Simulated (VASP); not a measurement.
Set up this calculation in VASP 6.6.1, as the native input.

```
Task                   : single point
Functional             : PBE
Potentials or basis    : VASP PAW PBE potentials, release 64 (Ca_sv, F)
Cutoff                 : 520 eV
k mesh                 : 6 × 6 × 6
Occupations            : gaussian, width 0.1 eV
Spin                   : collinear spin
Starting moments       : [0.0, 1.0] μB
Dipole correction      : no
Further INCAR settings : ALGO = Normal; EDIFF = 1e-06; NBANDS = 20
```

The structure of CaF lies in POSCAR:

```
CaF
1.0
    0.0000000000      2.6441067581      2.6441067581
    2.6441067581      0.0000000000      2.6441067581
    2.6441067581      2.6441067581      0.0000000000
Ca F
1 1
Direct
    0.5000000000      0.5000000000      0.5000000000
    0.0000000000      0.0000000000      0.0000000000
```

The input as run:

INCAR

```
PREC = Accurate
ENCUT = 520
EDIFF = 1E-6
ISMEAR = 0
SIGMA = 0.1
LREAL = False
LASPH = True
NELM = 150
ALGO = Normal
ISIF = 2
LWAVE = False
LCHARG = False
ISPIN = 2
MAGMOM = 0 1
LORBIT = 11
GGA = PE
NBANDS = 20
```

KPOINTS

```
regular mesh
0
Gamma
  6 6 6
```

Potentials or basis: VASP PAW PBE potentials, release 64 (Ca_sv, F).

Launch:

```sh
$ cat potpaw_PBE.64/Ca_sv/POTCAR potpaw_PBE.64/F/POTCAR > POTCAR
$ mpirun -np 1 vasp_std > vasp.out
```

It gave:

| Property | Result |
| --- | --- |
| Pressure | 0.0 GPa |
| Net moment | 0.00 μB per cell |
| Valence electrons inside the program's atomic spheres | Ca 8.15; F 6.05 |

Run time: 20 s on 1 thread of Intel Xeon 8481C, on a shared host, peak memory 0.18 GiB.
